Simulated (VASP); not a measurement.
A run of VASP 6.6.1 is set up as follows.

The input INCAR:

```
  PREC = Accurate
  ENCUT = 600
  EDIFF = 1E-6
  ISMEAR = 0
  SIGMA = 0.02
  LREAL = F
  LASPH = T
  NELM = 120
  ALGO = Normal
  ISIF = 2
  LWAVE = F
  LCHARG = F
  NBANDS = 27
  GGA_COMPAT = F
```

File KPOINTS:

```
regular mesh
0
Gamma
  15 15 4
```

POSCAR

```
Be3N2
1.0
    2.8111389924     -0.0000000029      0.0000000000
   -1.4055694937      2.4345177824      0.0000000000
    0.0000000000      0.0000000000      9.6113217467
Be N
6 4
Direct
    0.3333333333      0.6666666667      0.0780892389
    0.6666666667      0.3333333333      0.5780892389
    0.6666666667      0.3333333333      0.9219107611
    0.3333333333      0.6666666667      0.4219107611
    0.0000000000      0.0000000000      0.2500000000
    0.0000000000      0.0000000000      0.7500000000
    0.0000000000      0.0000000000      0.0000000000
    0.0000000000      0.0000000000      0.5000000000
    0.3333333333      0.6666666667      0.2500000000
    0.6666666667      0.3333333333      0.7500000000
```

Potentials or basis: VASP PAW LDA potentials, release 64 (Be, N).

Run with:

```console
$ cat potpaw_LDA.64/Be/POTCAR potpaw_LDA.64/N/POTCAR > POTCAR
$ mpirun -np 1 vasp_std > vasp.out
```

**Question.** Estimate the largest force.

**Answer.** 0.011 eV/Å.

**Question.** Estimate the band gap on the k mesh.

**Answer.** 3.38 eV (least direct gap 4.75 eV).

Stress tensor (GPa, compression positive):
```
0.44 0.00 0.00
0.00 0.44 0.00
0.00 0.00 0.35
```

A k mesh can miss the band edges.

The LDA single point behind this (10 atoms in its input) took 2 min of wall time on one MPI rank of Intel Xeon (Emerald Rapids). The host was shared, so the time is rough.
